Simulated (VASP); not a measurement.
The system is Fe.

```xyz
2
Lattice="2.5118 0.0000 0.0000 -1.2559 2.1753 0.0000 0.0000 0.0000 3.9711" Properties=species:S:1:pos:R:3 pbc="T T T"
Fe    0.0000    1.4502    0.9928
Fe    1.2559    0.7251    2.9783
```

This isn't the form of Fe at room conditions, which is bcc.

| Quantity | Value |
| --- | --- |
| Program | VASP 6.6.1 |
| Task | relaxation of cell and atoms |
| Functional | PBEsol |
| Potentials or basis | VASP PAW PBE potentials, release 64 (Fe) |
| Cutoff | 600 eV |
| k mesh | 12 × 12 × 6 |
| Occupations | gaussian, width 0.1 eV |
| Spin | no spin polarisation |

At the start: pressure -26.1 GPa; volume 10.85 Å³/atom.

Question: How do energy, volume and symmetry change on relaxing?

Answer: Over 4 steps the energy falls by 94.6 meV/atom and the volume is 9.80 Å³/atom (-9.6 %); space group P6_3/mmc (No. 194, to 0.1 Å) before and after.

The path:
| step | energy change (eV) | largest force (eV/Å) | pressure (GPa) | volume (Å³) |
| --- | --- | --- | --- | --- |
| 1 | 0.0000 | 0.0000 | -26.07 | 21.70 |
| 2 | 0.4323 | 0.0000 | 78.09 | 16.61 |
| 3 | -0.1888 | 0.0000 | -1.57 | 19.68 |
| 4 | -0.1892 | 0.0000 | -0.30 | 19.61 |

Final structure:
```yaml
crystal:
  lattice:
    - [2.42879, 0.00000, 0.00000]
    - [-1.21439, 2.10339, 0.00000]
    - [0.00000, 0.00000, 3.83841]
  atoms:
    - { symbol: Fe, position: [0.33333, 0.66667, 0.25000] }
    - { symbol: Fe, position: [0.66667, 0.33333, 0.75000] }
```

Caveat: the PAW data sets were made with another functional, which shifts forces and pressure a little; the run has no spin polarisation.

Cost: the PBEsol cell relaxation behind this (2 atoms in its input) took 85 s on one MPI rank of Intel Xeon 8259CL. Command: `mpirun -np 1 vasp_std > vasp.out`. The host was shared with other jobs.
